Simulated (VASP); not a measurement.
Runs of VASP 6.6.1 on ScAlSbP3. The structure is that of space group P4/mmm (No. 123), or close to it. The cells are those of the table. The cell was generated, and may not be a known phase.

```tsv
task	spin	cell	k mesh	cutoff (eV)	gap on the mesh (eV)	pressure (GPa)
single point	collinear	a = 4.756, b = 4.756, c = 5.494 Å, 6 atoms	4 × 4 × 4	520	none	-0.1
single point	off	a = 4.224, b = 4.224, c = 8.135 Å, 6 atoms	4 × 4 × 2	520	none	(a)
single point	off	a = 4.817, b = 4.817, c = 5.365 Å, 6 atoms	4 × 4 × 2	520	none	0.0
single point	off	a = 4.740, b = 4.740, c = 5.514 Å, 6 atoms	8 × 8 × 8	520	none	-0.1
relaxation of cell and atoms	off	relaxed from a = 4.817, b = 4.817, c = 5.365 Å, 6 atoms	4 × 4 × 4	600	none	-0.3
```

Alike in all rows: level PBE; potentials or basis VASP PAW PBE potentials, release 64 (Sc_sv, Al, Sb, P); smearing gaussian 0.1 eV.

Task: Fill in the values left out.

Result: (a) 15.7.

Caveats: some runs use coarse meshes; spin-orbit coupling is left out, which moves the levels of the heavy elements; semilocal functionals underestimate gaps, and a narrow one can read as zero (at least some runs).

A k mesh can miss the band edges, and the runs leave out spin-orbit coupling on Sb.

A gap of «none» marks levels without a gap at the run's occupations.

Wall times with 6 atoms in the input: PBE single point (4 runs), 58 s to 6.4 min each; PBE cell relaxation, 5.2 min. They ran on one MPI rank of Intel Xeon 6975P-C. Launch command: `mpirun -np 1 vasp_std > vasp.out`. This isn't a like-for-like benchmark. The hosts were shared with other jobs.
